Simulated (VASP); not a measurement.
# WS2 in VASP: a series of runs

The runs below take WS2 through single point, with LDA.

Program: VASP 6.6.1. These are calculated values, not measurements. Logs are shortened: lines on timing, memory, paths and dates and some standing lists are left out, and cuts for length are marked.

**1. The cell of the first run**

The cell holds a slab with vacuum, 12 atoms: a = 3.183 Å, b = 3.183 Å, c = 35.181 Å, α = 90.00°, β = 90.00°, γ = 120.00°.

**2. Single point, LDA**

Input file INCAR:

```
ALGO = Normal
EDIFF = 1E-6
ENCUT = 500
GGA = CA
GGA_COMPAT = False
ISIF = 2
ISMEAR = 0
LASPH = True
LCHARG = False
LREAL = False
LWAVE = False
NBANDS = 64
NELM = 120
PREC = Accurate
SIGMA = 0.1
```

Input file KPOINTS:

```
k-points
0
Gamma
  6 6 1
```

Input file POSCAR:

```
WS2
1.0
    3.1831225500      0.0000000000      0.0000000000
   -1.5915612800      2.7566650000      0.0000000000
    0.0000000000      0.0000000000     35.1805582100
W S
4 8
Direct
    0.6666666700      0.3333333300      0.4076833900
    0.6666666700      0.3333333300      0.7766000000
    0.3333333300      0.6666666700      0.2234000000
    0.3333333300      0.6666666700      0.5923166100
    0.6666666700      0.3333333300      0.1788503600
    0.6666666700      0.3333333300      0.5479763100
    0.3333333300      0.6666666700      0.3633789300
    0.3333333300      0.6666666700      0.7322581600
    0.6666666700      0.3333333300      0.2677418400
    0.6666666700      0.3333333300      0.6366210700
    0.3333333300      0.6666666700      0.4520236900
    0.3333333300      0.6666666700      0.8211496400
```

Potentials or basis: VASP PAW LDA potentials, release 64 (W_sv, S).

Command:

```console
cat potpaw_LDA.64/W_sv/POTCAR potpaw_LDA.64/S/POTCAR > POTCAR
mpirun -np 1 vasp_std > vasp.out
```

OUTCAR:

```text
EDIFF = 1E-6
   ENCUT = 500
   GGA = CA
   ISIF = 2
   ISMEAR = 0
   LASPH = True
   LREAL = False
   NELM = 120
   PREC = Accurate

 ion  position               nearest neighbor table
   1  0.667  0.333  0.408-   7 2.41   7 2.41   7 2.41  11 2.41  11 2.41  11 2.41
   2  0.667  0.333  0.777-   8 2.41   8 2.41   8 2.41  12 2.42  12 2.42  12 2.42
   3  0.333  0.667  0.223-   9 2.41   9 2.41   9 2.41   5 2.42   5 2.42   5 2.42
   4  0.333  0.667  0.592-  10 2.41  10 2.41  10 2.41   6 2.41   6 2.41   6 2.41
   5  0.667  0.333  0.179-   3 2.42   3 2.42   3 2.42
   6  0.667  0.333  0.548-   4 2.41   4 2.41   4 2.41
   7  0.333  0.667  0.363-   1 2.41   1 2.41   1 2.41
   8  0.333  0.667  0.732-   2 2.41   2 2.41   2 2.41
   9  0.667  0.333  0.268-   3 2.41   3 2.41   3 2.41
  10  0.667  0.333  0.637-   4 2.41   4 2.41   4 2.41
  11  0.333  0.667  0.452-   1 2.41   1 2.41   1 2.41
  12  0.333  0.667  0.821-   2 2.42   2 2.42   2 2.42

  LATTYP: Found a hexagonal cell.
 ALAT       =     3.1831225500
 C/A-ratio  =    11.0522160732

  Lattice vectors:

 A1 = (   3.1831225500,   0.0000000000,   0.0000000000)
 A2 = (  -1.5915612800,   2.7566650000,   0.0000000000)
 A3 = (   0.0000000000,   0.0000000000,  35.1805582100)

Analysis of symmetry for initial positions (statically):
=====================================================================
 Subroutine PRICEL returns:
 Original cell was already a primitive cell.

 Routine SETGRP: Setting up the symmetry group for a
 hexagonal supercell.

 Subroutine GETGRP returns: Found 12 space group operations
 (whereof 12 operations were pure point group operations)
 out of a pool of 24 trial point group operations.

The static configuration has the point symmetry D_3d.

Analysis of symmetry for dynamics (positions and initial velocities):
=====================================================================
 Subroutine PRICEL returns:
 Original cell was already a primitive cell.

 Routine SETGRP: Setting up the symmetry group for a
 hexagonal supercell.

 Subroutine GETGRP returns: Found 12 space group operations
 (whereof 12 operations were pure point group operations)
 out of a pool of 24 trial point group operations.

The dynamic configuration has the point symmetry D_3d.

 Subroutine INISYM returns: Found 12 space group operations
 (whereof 12 operations are pure point group operations),
 and found     1 'primitive' translations

----------------------------------------------------------------------------------------

                                     Primitive cell

  volume of cell :     308.7025

  direct lattice vectors                    reciprocal lattice vectors
     3.183122550  0.000000000  0.000000000     0.314156927  0.181378587  0.000000000
    -1.591561280  2.756665000  0.000000000     0.000000000  0.362757172  0.000000000
     0.000000000  0.000000000 35.180558210     0.000000000  0.000000000  0.028424791

  length of vectors
     3.183122550  3.183122560 35.180558210     0.362757173  0.362757172  0.028424791

  position of ions in fractional coordinates (direct lattice)
     0.666666670  0.333333330  0.407683390
     0.666666670  0.333333330  0.776600000
     0.333333330  0.666666670  0.223400000
     0.333333330  0.666666670  0.592316610
     0.666666670  0.333333330  0.178850360
     0.666666670  0.333333330  0.547976310
     0.333333330  0.666666670  0.363378930
     0.333333330  0.666666670  0.732258160
     0.666666670  0.333333330  0.267741840
     0.666666670  0.333333330  0.636621070
     0.333333330  0.666666670  0.452023690
     0.333333330  0.666666670  0.821149640

  ion indices of the primitive-cell ions
   primitive index   ion index
                 1           1
                 2           2
                 3           3
                 4           4
                 5           5
                 6           6
                 7           7
                 8           8
                 9           9
                10          10
                11          11
                12          12

----------------------------------------------------------------------------------------

 KPOINTS: k-points

Automatic generation of k-mesh.
 Grid dimensions read from file:
 generate k-points for:    6    6    1

 Generating k-lattice:

  Cartesian coordinates                     Fractional coordinates (reciprocal lattice)
     0.052359488  0.030229764  0.000000000     0.166666667  0.000000000  0.000000000
     0.000000000  0.060459529  0.000000000     0.000000000  0.166666667  0.000000000
     0.000000000  0.000000000  0.028424791     0.000000000  0.000000000  1.000000000

  Length of vectors
     0.060459529  0.060459529  0.028424791

  Shift w.r.t. Gamma in fractional coordinates (k-lattice)
     0.000000000  0.000000000  0.000000000

 Subroutine IBZKPT returns following result:
 ===========================================

 Found      7 irreducible k-points:

 Following reciprocal coordinates:
            Coordinates               Weight
  0.000000  0.000000  0.000000      1.000000
  0.166667  0.000000  0.000000      6.000000
  0.333333  0.000000  0.000000      6.000000
  0.500000 -0.000000  0.000000      3.000000
  0.166667  0.166667  0.000000      6.000000
  0.333333  0.166667  0.000000     12.000000
  0.333333  0.333333  0.000000      2.000000
   k-points           NKPTS =      7   k-points in BZ     NKDIM =      7   number of bands    NBANDS=     64
   number of dos      NEDOS =    301   number of ions     NIONS =     12
   total plane-waves  NPLWV = 155520
   dimension x,y,z NGX =    24 NGY =   24 NGZ =  270
   dimension x,y,z NGXF=    48 NGYF=   48 NGZF=  540
   ions per type =               4   8
   NGX,Y,Z   is equivalent  to a cutoff of  12.53, 12.53, 12.76 a.u.
   NGXF,Y,Z  is equivalent  to a cutoff of  25.07, 25.07, 25.52 a.u.
 SYSTEM =  unknown system
   PREC   = accura    normal or accurate (medium, high low for compatibility)
   ISTART =      0    job   : 0-new  1-cont  2-samecut
   ICHARG =      2    charge: 1-file 2-atom 10-const
   ISPIN  =      1    spin polarized calculation?
   LNONCOLLINEAR =      F non collinear calculations
   LSORBIT =      F    spin-orbit coupling
   LASPH  =      T    aspherical Exc in radial PAW
   ENCUT  =  500.0 eV  36.75 Ry    6.06 a.u.   5.80  5.80 64.14*2*pi/ulx,y,z
   NELM   =    120;   NELMIN=  2; NELMDL= -5     # of ELM steps
   EDIFF  = 0.1E-05   stopping-criterion for ELM
   LREAL  =      F    real-space projection
   EDIFFG = 0.1E-04   stopping-criterion for IOM
   NSW    =      0    number of steps for IOM
   IBRION =     -1    ionic relax: 0-MD 1-quasi-New 2-CG
   NFREE  =      0    steps in history (QN), initial steepest desc. (CG)
   ISIF   =      2    stress and relaxation
   ISYM   =      2    0-nonsym 1-usesym 2-fastsym
   POTIM  = 0.5000    time-step for ionic-motion
   TEBEG  =    0.0;   TEEND  =   0.0 temperature during run
   PSTRESS=    0.0 pullay stress
   NELECT =     104.0000    total number of electrons
   NUPDOWN=      -1.0000    fix difference up-down
   EMIN   =  10.00;   EMAX   =-10.00  energy-range for DOS
   EFERMI =   0.00;   METHOD = LEGACY
   ISMEAR =     0;   SIGMA  =   0.10  broadening in eV -4-tet -1-fermi 0-gaus
   EFERMI_NEDOS =   21; number of points for ismear=-14 and -15
   IALGO  =     38    algorithm
   IMIX   =      4    mixing-type and parameters
     AMIX     =   0.40;   BMIX     =  1.00
     AMIX_MAG =   1.60;   BMIX_MAG =  1.00
  volume/ion in A,a.u.               =      25.73       173.60
  Fermi-wavevector in a.u.,A,eV,Ry     =   1.139128  2.152640 17.655096  1.297613
  Thomas-Fermi vector in A             =   2.275832
   LORBIT       =      0    0 simple, 1 ext, 2 COOP (PROOUT), +10 PAW based schemes
   GGA     = CA    functional components
   LHFCALC =     F    Hartree Fock is set to
   AEXX    =    0.0000 exact exchange contribution
   IVDW    =     0    specifies the selected vdW correction
   LEPSILON=     F    determine dielectric tensor
   LRPA    =     F    only Hartree local field effects (RPA)
 non-spin polarized calculation
 Gauss-broadening in eV      SIGMA  =   0.10
  energy-cutoff  :      500.00
  volume of cell :      308.70
 maximum number of plane-waves:      7876
 NGX is ok and might be reduce to    24

 number of electron     104.0000000 magnetization

 Free energy of the ion-electron system (eV)
  ---------------------------------------------------
  ext. energy  EPLUGINS =         0.00000000
  ---------------------------------------------------
  free energy    TOTEN  =      -104.71495922 eV

  energy without entropy =     -104.71495922  energy(sigma->0) =     -104.71495922

 E-fermi :   3.8369     XC(G=0):  -8.2179

 val. band max:        3.2201233600   @ k =   0.0000   0.0000   0.0000
 cond. band min:       4.5001364614   @ k =   0.1667   0.1667   0.0000
 fundamental gap:      1.2800131014
 Fermi energy:         3.8368983796

 k-point     1 :       0.0000    0.0000    0.0000
  band No.  band energies     occupation
      1     -70.7973      2.00000
      2     -70.7973      2.00000
      3     -70.7959      2.00000
      4     -70.7959      2.00000
      5     -35.3076      2.00000
      6     -35.3076      2.00000
[... 56 lines left out ...]
     63       5.8201      0.00000
     64       5.8337      0.00000

 k-point     2 :       0.1667    0.0000    0.0000
  band No.  band energies     occupation
      1     -70.7930      2.00000
      2     -70.7930      2.00000
      3     -70.7916      2.00000
      4     -70.7916      2.00000
      5     -35.2920      2.00000
      6     -35.2920      2.00000
[... 324 lines left out ...]
     63       6.5377      0.00000
     64       6.6752      0.00000

 k-point     7 :       0.3333    0.3333    0.0000
  band No.  band energies     occupation
      1     -70.7778      2.00000
      2     -70.7778      2.00000
      3     -70.7764      2.00000
      4     -70.7764      2.00000
      5     -35.3983      2.00000
      6     -35.3983      2.00000
[... 56 lines left out ...]
     63       6.7695      0.00000
     64       6.7695      0.00000

------------------------ aborting loop because EDIFF is reached ----------------------------------------

  FORCE on cell =-STRESS in cart. coord.  units (eV):
  Direction    XX          YY          ZZ          XY          YZ          ZX
  --------------------------------------------------------------------------------------
  -------------------------------------------------------------------------------------
  Total       -8.5912229     -8.5912230     -5.7882770      0.0000000      0.0000000      0.0000000
  in kB      -44.5887701    -44.5887704    -30.0413755      0.0000001      0.0000000      0.0000000
  external PRESSURE =     -39.7396387 kB  Pullay stress =       0.0000000 kB

 VOLUME and BASIS-vectors are now :
 -----------------------------------------------------------------------------
  energy-cutoff  :      500.00
  volume of cell :      308.70
      direct lattice vectors                 reciprocal lattice vectors
     3.183122550  0.000000000  0.000000000     0.314156927  0.181378587  0.000000000
    -1.591561280  2.756665000  0.000000000     0.000000000  0.362757172  0.000000000
     0.000000000  0.000000000 35.180558210     0.000000000  0.000000000  0.028424791

 POSITION                                       TOTAL-FORCE (eV/Angst)
 -----------------------------------------------------------------------------------
      1.59156      0.91889     14.34253         0.000000      0.000000      0.020104
      1.59156      0.91889     27.32122         0.000000      0.000000      0.122433
     -0.00000      1.83778      7.85934        -0.000000      0.000000     -0.122433
     -0.00000      1.83778     20.83803        -0.000000     -0.000000     -0.020104
      1.59156      0.91889      6.29206         0.000000      0.000000      0.489388
      1.59156      0.91889     19.27811         0.000000      0.000000      0.266161
     -0.00000      1.83778     12.78387        -0.000000     -0.000000      0.245916
     -0.00000      1.83778     25.76125         0.000000      0.000000      0.282440
      1.59156      0.91889      9.41931         0.000000     -0.000000     -0.282440
      1.59156      0.91889     22.39668         0.000000      0.000000     -0.245916
     -0.00000      1.83778     15.90245         0.000000      0.000000     -0.266161
     -0.00000      1.83778     28.88850        -0.000000      0.000000     -0.489388
 -----------------------------------------------------------------------------------
    total drift:                                0.000000      0.000000     -0.000000

  FREE ENERGIE OF THE ION-ELECTRON SYSTEM (eV)
  ---------------------------------------------------
  free  energy   TOTEN  =      -104.7149592242 eV

  energy  without entropy=     -104.7149592242  energy(sigma->0) =     -104.71495922
```

Wall time 5.3 min (1 thread of Oxide Virtual Turin-like, shared host); peak memory 0.32 GiB.

Results:

```
Free energy            : -104.7150 eV
Largest force          : 0.489 eV/Å
Band gap on the k mesh : 1.28 eV (least direct gap 1.74 eV)
```

Forces on the atoms (eV/Å):
```
W    0.000  0.000  0.020
W    0.000  0.000  0.122
W    0.000  0.000 -0.122
W    0.000  0.000 -0.020
S    0.000  0.000  0.489
S    0.000  0.000  0.266
S    0.000  0.000  0.246
S    0.000  0.000  0.282
S    0.000  0.000 -0.282
S    0.000  0.000 -0.246
S    0.000  0.000 -0.266
S    0.000  0.000 -0.489
```

Caveat: there is no dipole correction, which matters where the two faces differ; spin-orbit coupling is left out, which moves the levels of the heavy elements.

**3. Single point, LDA**

This run uses another cell than the first one.

Input file INCAR:

```
SYSTEM = WS2
ALGO     = Normal         ! electronic algorithm
EDIFF    = 1E-6           ! SCF threshold, eV
ENCUT    = 500            ! plane-wave cutoff, eV
GGA_COMPAT= .False.      
ISIF     = 2              ! what is computed and relaxed
ISMEAR   = 0              ! smearing method
LASPH    = .True.         ! aspherical terms in the spheres
LCHARG   = .False.        ! write CHGCAR
LREAL    = .False.        ! projectors in reciprocal space
LWAVE    = .False.        ! write WAVECAR
NBANDS   = 64             ! bands
NELM     = 120            ! most SCF steps
PREC     = Accurate       ! precision mode
SIGMA    = 0.02           ! smearing width, eV
```

Input file KPOINTS:

```
k-points
0
Gamma
  12 12 1
  0 0 0
```

Input file POSCAR:

```
WS2
1.0
    3.1267196441      0.0000000028      0.0000000000
   -1.5633598245      2.7078186409      0.0000000000
    0.0000000000      0.0000000000     35.0681721408
W S
4 8
Direct
    0.6666666667      0.3333333333      0.4133106928
    0.6666666667      0.3333333333      0.7599636142
    0.3333333333      0.6666666667      0.2400363858
    0.3333333333      0.6666666667      0.5866893072
    0.6666666667      0.3333333333      0.1955538968
    0.6666666667      0.3333333333      0.5421411497
    0.3333333333      0.6666666667      0.3687625456
    0.3333333333      0.6666666667      0.7154066430
    0.6666666667      0.3333333333      0.2845933570
    0.6666666667      0.3333333333      0.6312374544
    0.3333333333      0.6666666667      0.4578588503
    0.3333333333      0.6666666667      0.8044461032
```

Potentials or basis: VASP PAW LDA potentials, release 64 (W_sv, S).

Command:

```console
cat potpaw_LDA.64/W_sv/POTCAR potpaw_LDA.64/S/POTCAR > POTCAR
mpirun -np 1 vasp_std > vasp.out
```

Run time: 11 min. Hardware: 1 thread of Oxide Virtual Turin-like, shared host; peak memory 0.41 GiB.

It converged, with:

* Free energy: -104.9378 eV
* Largest force: 0.045 eV/Å
* Band gap on the k mesh: 1.01 eV (least direct gap 1.91 eV)

Forces on the atoms (eV/Å):
```
W    0.000  0.000  0.000
W    0.000  0.000  0.001
W    0.000  0.000 -0.001
W    0.000  0.000  0.000
S    0.000  0.000 -0.045
S    0.000  0.000 -0.045
S    0.000  0.000 -0.045
S    0.000  0.000 -0.045
S    0.000  0.000  0.045
S    0.000  0.000  0.045
S    0.000  0.000  0.045
S    0.000  0.000  0.045
```

Levels at points of the mesh, in eV from the valence-band top:
```tsv
k point	band 50	band 51	band 52	band 53	band 54	band 55
(0.00, 0.00, 0.00)	-0.61	-0.22	0.00	2.39	2.39	2.39
(0.50, 0.00, 0.00)	-1.61	-1.55	-1.52	2.41	2.42	2.44
```

Caveat: there is no dipole correction, which matters where the two faces differ; spin-orbit coupling is left out, which moves the levels of the heavy elements.
